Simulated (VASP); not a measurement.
# LiH in VASP: a series of runs

LiH is run at these levels: revPBE, PBE; tasks: relaxation of the atoms, single point.

Everything below comes from runs of VASP 6.6.1. Logs are shortened: lines on timing, memory, paths and dates and some standing lists are left out, and cuts for length are marked.

## (1) The cell of the first run

It takes space group Fm-3m (No. 225, cubic). Conventional cell: a = 4.017 Å, b = 4.017 Å, c = 4.017 Å, α = 90.00°, β = 90.00°, γ = 90.00°. Within 2.7 Å of Li (site symmetry m-3m) lie 6 H at 2.01 Å. H (site symmetry m-3m) has 6 Li at 2.01 Å within 2.7 Å.

## (2) Relaxation of the atoms, revPBE

The input, INCAR:

```
SYSTEM = LiH
ALGO = Normal
EDIFF = 1E-7
EDIFFG = -0.01
ENCUT = 520
GGA = RE
IBRION = 2
ISIF = 2
ISMEAR = -1
LASPH = .TRUE.
LCHARG = .FALSE.
LREAL = .FALSE.
LWAVE = .FALSE.
NELM = 80
NSW = 50
PREC = Accurate
SIGMA = 0.2585199978643553
```

The input, KPOINTS:

```
k-points
0
G
  6 6 6
  0 0 0
```

The input, POSCAR:

```
LiH
1.0
    0.0000000000      2.0086193919      2.0086193919
    2.0086193919      0.0000000000      2.0086193919
    2.0086193919      2.0086193919      0.0000000000
Li H
1 1
Direct
    0.0000000000      0.0000000000      0.0000000000
    0.5000000000      0.5000000000      0.5000000000
```

Potentials or basis: VASP PAW PBE potentials, release 64 (Li_sv, H).

On the command line:

```sh
$ cat potpaw_PBE.64/Li_sv/POTCAR potpaw_PBE.64/H/POTCAR > POTCAR
$ mpirun -np 1 vasp_std > vasp.out
```

OUTCAR:

```text
SYSTEM = LiH
   EDIFF = 1E-7
   EDIFFG = -0.01
   ENCUT = 520
   GGA = RE
   IBRION = 2
   ISIF = 2
   ISMEAR = -1
   LASPH = .TRUE.
   LREAL = .FALSE.
   NELM = 80
   NSW = 50
   PREC = Accurate

 ion  position               nearest neighbor table
   1  0.000  0.000  0.000-
   2  0.500  0.500  0.500-

  LATTYP: Found a face centered cubic cell.
 ALAT       =     4.0172387838

  Lattice vectors:

 A1 = (   0.0000000000,   2.0086193919,   2.0086193919)
 A2 = (   2.0086193919,   0.0000000000,   2.0086193919)
 A3 = (   2.0086193919,   2.0086193919,   0.0000000000)

Analysis of symmetry for initial positions (statically):
=====================================================================
 Subroutine PRICEL returns:
 Original cell was already a primitive cell.

 Routine SETGRP: Setting up the symmetry group for a
 face centered cubic supercell.

 Subroutine GETGRP returns: Found 48 space group operations
 (whereof 48 operations were pure point group operations)
 out of a pool of 48 trial point group operations.

The static configuration has the point symmetry O_h .

Analysis of symmetry for dynamics (positions and initial velocities):
=====================================================================
 Subroutine PRICEL returns:
 Original cell was already a primitive cell.

 Routine SETGRP: Setting up the symmetry group for a
 face centered cubic supercell.

 Subroutine GETGRP returns: Found 48 space group operations
 (whereof 48 operations were pure point group operations)
 out of a pool of 48 trial point group operations.

The dynamic configuration has the point symmetry O_h .

 Subroutine INISYM returns: Found 48 space group operations
 (whereof 48 operations are pure point group operations),
 and found     1 'primitive' translations

----------------------------------------------------------------------------------------

                                     Primitive cell

  volume of cell :      16.2078

  direct lattice vectors                    reciprocal lattice vectors
     0.000000000  2.008619392  2.008619392    -0.248927199  0.248927199  0.248927199
     2.008619392  0.000000000  2.008619392     0.248927199 -0.248927199  0.248927199
     2.008619392  2.008619392  0.000000000     0.248927199  0.248927199 -0.248927199

  length of vectors
     2.840616786  2.840616786  2.840616786     0.431154557  0.431154557  0.431154557

  position of ions in fractional coordinates (direct lattice)
     0.000000000  0.000000000  0.000000000
     0.500000000  0.500000000  0.500000000

  ion indices of the primitive-cell ions
   primitive index   ion index
                 1           1
                 2           2

----------------------------------------------------------------------------------------

 KPOINTS: k-points

Automatic generation of k-mesh.
 Grid dimensions read from file:
 generate k-points for:    6    6    6

 Generating k-lattice:

  Cartesian coordinates                     Fractional coordinates (reciprocal lattice)
    -0.041487867  0.041487867  0.041487867     0.166666667  0.000000000  0.000000000
     0.041487867 -0.041487867  0.041487867     0.000000000  0.166666667  0.000000000
     0.041487867  0.041487867 -0.041487867     0.000000000  0.000000000  0.166666667

  Length of vectors
     0.071859093  0.071859093  0.071859093

  Shift w.r.t. Gamma in fractional coordinates (k-lattice)
     0.000000000  0.000000000  0.000000000

 Subroutine IBZKPT returns following result:
 ===========================================

 Found     16 irreducible k-points:

 Following reciprocal coordinates:
            Coordinates               Weight
  0.000000  0.000000  0.000000      1.000000
  0.166667  0.000000  0.000000      8.000000
  0.333333  0.000000  0.000000      8.000000
  0.500000  0.000000  0.000000      4.000000
  0.166667  0.166667  0.000000      6.000000
  0.333333  0.166667  0.000000     24.000000
[... 8 lines left out ...]
 -0.333333  0.333333  0.166667     24.000000
 -0.333333  0.500000  0.166667     12.000000
   k-points           NKPTS =     16   k-points in BZ     NKDIM =     16   number of bands    NBANDS=      6
   number of dos      NEDOS =    301   number of ions     NIONS =      2
   total plane-waves  NPLWV =  13824
   dimension x,y,z NGX =    24 NGY =   24 NGZ =   24
   dimension x,y,z NGXF=    48 NGYF=   48 NGZF=   48
   ions per type =               1   1
   NGX,Y,Z   is equivalent  to a cutoff of  14.05, 14.05, 14.05 a.u.
   NGXF,Y,Z  is equivalent  to a cutoff of  28.09, 28.09, 28.09 a.u.
 SYSTEM =  LiH
   PREC   = accura    normal or accurate (medium, high low for compatibility)
   ISTART =      0    job   : 0-new  1-cont  2-samecut
   ICHARG =      2    charge: 1-file 2-atom 10-const
   ISPIN  =      1    spin polarized calculation?
   LNONCOLLINEAR =      F non collinear calculations
   LSORBIT =      F    spin-orbit coupling
   LASPH  =      T    aspherical Exc in radial PAW
   ENCUT  =  520.0 eV  38.22 Ry    6.18 a.u.   5.28  5.28  5.28*2*pi/ulx,y,z
   NELM   =     80;   NELMIN=  2; NELMDL= -5     # of ELM steps
   EDIFF  = 0.1E-06   stopping-criterion for ELM
   LREAL  =      F    real-space projection
   EDIFFG = -.1E-01   stopping-criterion for IOM
   NSW    =     50    number of steps for IOM
   IBRION =      2    ionic relax: 0-MD 1-quasi-New 2-CG
   NFREE  =      1    steps in history (QN), initial steepest desc. (CG)
   ISIF   =      2    stress and relaxation
   ISYM   =      2    0-nonsym 1-usesym 2-fastsym
   POTIM  = 0.5000    time-step for ionic-motion
   TEBEG  =    0.0;   TEEND  =   0.0 temperature during run
   PSTRESS=    0.0 pullay stress
   NELECT =       4.0000    total number of electrons
   NUPDOWN=      -1.0000    fix difference up-down
   EMIN   =  10.00;   EMAX   =-10.00  energy-range for DOS
   EFERMI =   0.00;   METHOD = LEGACY
   ISMEAR =    -1;   SIGMA  =   0.26  broadening in eV -4-tet -1-fermi 0-gaus
   EFERMI_NEDOS =   21; number of points for ismear=-14 and -15
   IALGO  =     38    algorithm
   IMIX   =      4    mixing-type and parameters
     AMIX     =   0.40;   BMIX     =  1.00
     AMIX_MAG =   1.60;   BMIX_MAG =  1.00
  volume/ion in A,a.u.               =       8.10        54.69
  Fermi-wavevector in a.u.,A,eV,Ry     =   1.026882  1.940525 14.347160  1.054486
  Thomas-Fermi vector in A             =   2.160798
   LORBIT       =      0    0 simple, 1 ext, 2 COOP (PROOUT), +10 PAW based schemes
   GGA     = RE    functional components
   LHFCALC =     F    Hartree Fock is set to
   AEXX    =    0.0000 exact exchange contribution
   IVDW    =     0    specifies the selected vdW correction
   LEPSILON=     F    determine dielectric tensor
   LRPA    =     F    only Hartree local field effects (RPA)
 conjugate gradient relaxation of ions
 non-spin polarized calculation
  energy-cutoff  :      520.00
  volume of cell :       16.21
 maximum number of plane-waves:       447
 NGX is ok and might be reduce to    24

 number of electron       3.9999995 magnetization

 Free energy of the ion-electron system (eV)
  ---------------------------------------------------
  ext. energy  EPLUGINS =         0.00000000
  ---------------------------------------------------
  free energy    TOTEN  =        -6.00587270 eV

  energy without entropy =       -6.00536653  energy(sigma->0) =       -6.00561961

 E-fermi :   1.8122     XC(G=0):  -8.3328

 val. band max:        0.1013627833   @ k =   0.5000   0.5000   0.0000
 cond. band min:       3.2250973735   @ k =   0.5000   0.5000   0.0000
 fundamental gap:      3.1237345902
 Fermi energy:         1.8121975578

 k-point     1 :       0.0000    0.0000    0.0000
  band No.  band energies     occupation
      1     -44.3239      2.00000
      2      -5.2635      2.00000
      3      16.1590      0.00000
      4      18.1942      0.00000
      5      18.1942      0.00000
      6      18.1942      0.00000

 k-point     2 :       0.1667    0.0000    0.0000
  band No.  band energies     occupation
      1     -44.3132      2.00000
      2      -4.7773      2.00000
      3      12.6546      0.00000
      4      16.1791      0.00000
      5      17.3545      0.00000
      6      17.3545      0.00000

 k-point     3 :       0.3333    0.0000    0.0000
  band No.  band energies     occupation
      1     -44.2912      2.00000
      2      -3.4727      2.00000
      3       7.5059      0.00000
      4      14.4424      0.00000
      5      16.7400      0.00000
      6      16.7400      0.00000

 k-point     4 :       0.5000    0.0000    0.0000
  band No.  band energies     occupation
      1     -44.2803      2.00000
      2      -2.4616      2.00000
      3       5.1152      0.00001
      4      13.7990      0.00000
      5      16.8316      0.00000
      6      16.8316      0.00000

 k-point     5 :       0.1667    0.1667    0.0000
  band No.  band energies     occupation
      1     -44.3097      2.00000
      2      -4.5947      2.00000
      3      13.2858      0.00000
      4      14.9576      0.00000
      5      14.9576      0.00000
      6      18.2533      0.00000
[... 64 lines left out ...]
 k-point    13 :       0.5000    0.5000    0.0000
  band No.  band energies     occupation
      1     -44.2671      2.00000
      2       0.1014      1.99733
      3       3.2251      0.00843
      4      11.0698      0.00000
      5      11.0698      0.00000
      6      14.1341      0.00000

 k-point    14 :       0.5000    0.3333    0.1667
  band No.  band energies     occupation
      1     -44.2772      2.00000
      2      -2.0960      2.00000
      3       7.3474      0.00000
      4       8.2666      0.00000
      5      13.1137      0.00000
      6      17.5517      0.00000

 k-point    15 :      -0.3333    0.3333    0.1667
  band No.  band energies     occupation
      1     -44.2701      2.00000
      2      -0.9567      1.99996
      3       5.4023      0.00000
      4       7.2856      0.00000
      5      12.6890      0.00000
      6      17.2132      0.00000

 k-point    16 :      -0.3333    0.5000    0.1667
  band No.  band energies     occupation
      1     -44.2669      2.00000
      2      -0.0639      1.99859
      3       4.2418      0.00017
      4       7.2546      0.00000
      5      11.7578      0.00000
      6      17.7791      0.00000

------------------------ aborting loop because EDIFF is reached ----------------------------------------

  FORCE on cell =-STRESS in cart. coord.  units (eV):
  Direction    XX          YY          ZZ          XY          YZ          ZX
  --------------------------------------------------------------------------------------
  -------------------------------------------------------------------------------------
  Total        0.0989336      0.0989336      0.0989336     -0.0000000     -0.0000000      0.0000000
  in kB        9.7798288      9.7798288      9.7798288     -0.0000000     -0.0000000      0.0000000
  external PRESSURE =       9.7798288 kB  Pullay stress =       0.0000000 kB

 VOLUME and BASIS-vectors are now :
 -----------------------------------------------------------------------------
  energy-cutoff  :      520.00
  volume of cell :       16.21
      direct lattice vectors                 reciprocal lattice vectors
     0.000000000  2.008619392  2.008619392    -0.248927199  0.248927199  0.248927199
     2.008619392  0.000000000  2.008619392     0.248927199 -0.248927199  0.248927199
     2.008619392  2.008619392  0.000000000     0.248927199  0.248927199 -0.248927199

 POSITION                                       TOTAL-FORCE (eV/Angst)
 -----------------------------------------------------------------------------------
      0.00000      0.00000      0.00000         0.000000     -0.000000     -0.000000
      2.00862      2.00862      2.00862        -0.000000      0.000000      0.000000
 -----------------------------------------------------------------------------------
    total drift:                                0.000000     -0.000000     -0.000000

  FREE ENERGIE OF THE ION-ELECTRON SYSTEM (eV)
  ---------------------------------------------------
  free  energy   TOTEN  =        -6.0058726958 eV

  energy  without entropy=       -6.0053665318  energy(sigma->0) =       -6.00561961

 reached required accuracy - stopping structural energy minimisation
```

It took 3.1 s on 1 thread of Intel Xeon Platinum 8259CL at 2.50GHz (Skylake/Cascade Lake), shared host; peak memory 0.13 GiB.

What came out:

| Property | Result |
| --- | --- |
| Free energy | -6.0059 eV |
| Band gap on the k mesh | 3.12 eV |

Final structure:
```
CELL_PARAMETERS angstrom
0.00000 2.00862 2.00862
2.00862 0.00000 2.00862
2.00862 2.00862 0.00000
ATOMIC_POSITIONS crystal
Li 0.00000 0.00000 0.00000
H 0.50000 0.50000 0.50000
```

Caveat: the k points lie up to 0.45 Å⁻¹ apart; the cutoff is under 1.25 times the usual one of these potentials, so pressure, stress and relaxed cells hold a basis-set (Pulay) error; the relaxation stopped at its first step, so nothing moved; so wide a smearing shifts energies and pressures; the PAW data sets were made with another functional, which shifts forces and pressure a little. A k mesh can miss the band edges.

## (3) Single point, PBE

The input, INCAR:

```
SYSTEM = LiH
PREC     = Accurate       ! precision mode
ENCUT    = 520            ! plane-wave cutoff, eV
EDIFF    = 1E-6           ! SCF threshold, eV
ISMEAR   = 0              ! smearing method
SIGMA    = 0.1            ! smearing width, eV
LREAL    = .False.        ! projectors in reciprocal space
LASPH    = .True.         ! aspherical terms in the spheres
NELM     = 60             ! most SCF steps
ALGO     = Normal         ! electronic algorithm
ISIF     = 2              ! what is computed and relaxed
LWAVE    = .False.        ! write WAVECAR
LCHARG   = .False.        ! write CHGCAR
GGA      = PE             ! functional
NBANDS   = 9              ! bands
```

The input, KPOINTS:

```
Automatic mesh
0
Gamma
  10 10 10
  0 0 0
```

The input, POSCAR:

```
LiH
1.0
    0.0000000000      2.0086193919      2.0086193919
    2.0086193919      0.0000000000      2.0086193919
    2.0086193919      2.0086193919      0.0000000000
Li H
1 1
Direct
    0.0217392195     -0.0201347748     -0.0011758941
    0.5072435680      0.5023357261      0.4916581899
```

Potentials or basis: VASP PAW PBE potentials, release 64 (Li_sv, H).

On the command line:

```sh
$ cat potpaw_PBE.64/Li_sv/POTCAR potpaw_PBE.64/H/POTCAR > POTCAR
$ mpirun -np 1 vasp_std > vasp.out
```

Wall time 46 s (1 thread of Intel Xeon Platinum 8259CL at 2.50GHz (Skylake/Cascade Lake), shared host); peak memory 0.18 GiB.

It converged, with:

- Free energy: -6.1253 eV
- Largest force: 0.060 eV/Å
- Band gap on the k mesh: 2.99 eV

Forces in eV/Å, atoms in the order of the input:
```
Li   0.033 -0.047  0.017
H   -0.033  0.047 -0.017
```

Levels at points of the mesh, in eV from the valence-band top:
```
           k point  band 1  band 2  band 3  band 4  band 5  band 6  band 7
(0.00, 0.00, 0.00)  -44.29   -5.41   15.94   17.82   17.83   17.92   22.52
(0.50, 0.00, 0.00)  -44.25   -2.61    4.90   13.62   16.43   16.44   19.02
(0.00, 0.50, 0.00)  -44.25   -2.60    4.89   13.62   16.44   16.44   19.02
(0.00, 0.00, 0.50)  -44.25   -2.61    4.91   13.61   16.43   16.44   19.03
(0.50, 0.50, 0.50)  -44.25   -2.61    4.91   13.61   16.44   16.44   19.03
(0.50, 0.50, 0.00)  -44.23    0.00    2.99   10.78   10.79   13.93   17.20
(0.00, 0.50, 0.50)  -44.23    0.00    3.00   10.78   10.79   13.94   17.20
(0.50, 0.00, 0.50)  -44.23   -0.01    3.01   10.78   10.79   13.94   17.19
```

Caveat: the cutoff is under 1.25 times the usual one of these potentials, so pressure, stress and relaxed cells hold a basis-set (Pulay) error. A k mesh can miss the band edges.

## (4) Single point, PBE

This run uses another cell than the first one, of 8.25 Å³/atom.

The input, INCAR:

```
SYSTEM = LiH
PREC = Accurate ; ENCUT = 520
EDIFF = 1E-6 ; ISMEAR = 0
SIGMA = 0.1 ; LREAL = .FALSE.
LASPH = .TRUE. ; NELM = 80
ALGO = Normal ; ISIF = 2
LWAVE = .FALSE. ; LCHARG = .FALSE.
GGA = PE ; NELECT = 3.75
NBANDS = 9
```

The input, KPOINTS:

```
Automatic mesh
0
G
  10 10 10
  0 0 0
```

The input, POSCAR:

```
LiH
1.0
    0.0130187431      2.0014730103      2.0005499359
    2.0546897169     -0.0103713090      2.0239399880
    2.0399252562      2.0100986017      0.0043931517
Li H
1 1
Direct
    0.0000000000      0.0000000000      0.0000000000
    0.5000000000      0.5000000000      0.5000000000
```

Potentials or basis: VASP PAW PBE potentials, release 64 (Li_sv, H).

On the command line:

```sh
$ cat potpaw_PBE.64/Li_sv/POTCAR potpaw_PBE.64/H/POTCAR > POTCAR
$ mpirun -np 1 vasp_std > vasp.out
```

OUTCAR:

```text
SYSTEM = LiH
   PREC = Accurate
   ENCUT = 520
   EDIFF = 1E-6
   ISMEAR = 0
   LREAL = .FALSE.
   LASPH = .TRUE.
   NELM = 80
   ISIF = 2
   GGA = PE
   NELECT = 3.75

 ion  position               nearest neighbor table
   1  0.000  0.000  0.000-
   2  0.500  0.500  0.500-

  LATTYP: Found a triclinic cell.
 ALAT       =     7.4875000233
 B/A-ratio  =     0.3779482573
 C/A-ratio  =     0.3815374233
 COS(alpha) =     0.0004353475
 COS(beta)  =     0.1939827518
[... 477 lines left out ...]

 [... further k-points ...]

------------------------ aborting loop because EDIFF is reached ----------------------------------------

  FORCE on cell =-STRESS in cart. coord.  units (eV):
  Direction    XX          YY          ZZ          XY          YZ          ZX
  --------------------------------------------------------------------------------------
  -------------------------------------------------------------------------------------
  Total       -1.1242864     -1.0813674     -1.0782630      0.0014916      0.0200428     -0.0279683
  in kB     -109.1880920   -105.0199013   -104.7184051      0.1448623      1.9465104     -2.7162175
  external PRESSURE =    -106.3087995 kB  Pullay stress =       0.0000000 kB

 VOLUME and BASIS-vectors are now :
 -----------------------------------------------------------------------------
  energy-cutoff  :      520.00
  volume of cell :       16.50
      direct lattice vectors                 reciprocal lattice vectors
     0.013018743  2.001473010  2.000549936    -0.246608244  0.249717559  0.251634596
     2.054689717 -0.010371309  2.023939988     0.243222555 -0.247369015  0.245900363
     2.039925256  2.010098602  0.004393152     0.246804948  0.247565719 -0.249286051

 POSITION                                       TOTAL-FORCE (eV/Angst)
 -----------------------------------------------------------------------------------
      0.00000      0.00000      0.00000         0.000000     -0.000000     -0.000000
      2.05382      2.00060      2.01444        -0.000000      0.000000      0.000000
 -----------------------------------------------------------------------------------
    total drift:                                0.000000     -0.000000     -0.000000

  FREE ENERGIE OF THE ION-ELECTRON SYSTEM (eV)
  ---------------------------------------------------
  free  energy   TOTEN  =        -6.0016601520 eV

  energy  without entropy=       -5.9980000966  energy(sigma->0) =       -5.99983012
```

stdout:

```text
POSCAR found type information on POSCAR LiH
 POSCAR found :  2 types and       2 ions
 scaLAPACK will be used
 LDA part: xc-table for (Slater+PW92), standard interpolation
 POSCAR, INCAR and KPOINTS ok, starting setup
 FFT: planning ... GRIDC
 FFT: planning ... GRID_SOFT
 FFT: planning ... GRID
 WAVECAR not read
 entering main loop
 the old and the new charge density differ
 old charge density:     4.00000 new    3.75000
    0.191E+00
```

It took 46 s on 1 thread of Intel Xeon Platinum 8259CL at 2.50GHz (Skylake/Cascade Lake), shared host; peak memory 0.18 GiB.

Results:

```yaml
Free_energy: -6.0017 eV
```

Caveat: the cell carries a net charge on a neutralising background, which shifts energy and pressure; the cell is charged against a uniform background, so pressure and absolute levels hang on convention; the cutoff is under 1.25 times the usual one of these potentials, so pressure, stress and relaxed cells hold a basis-set (Pulay) error.
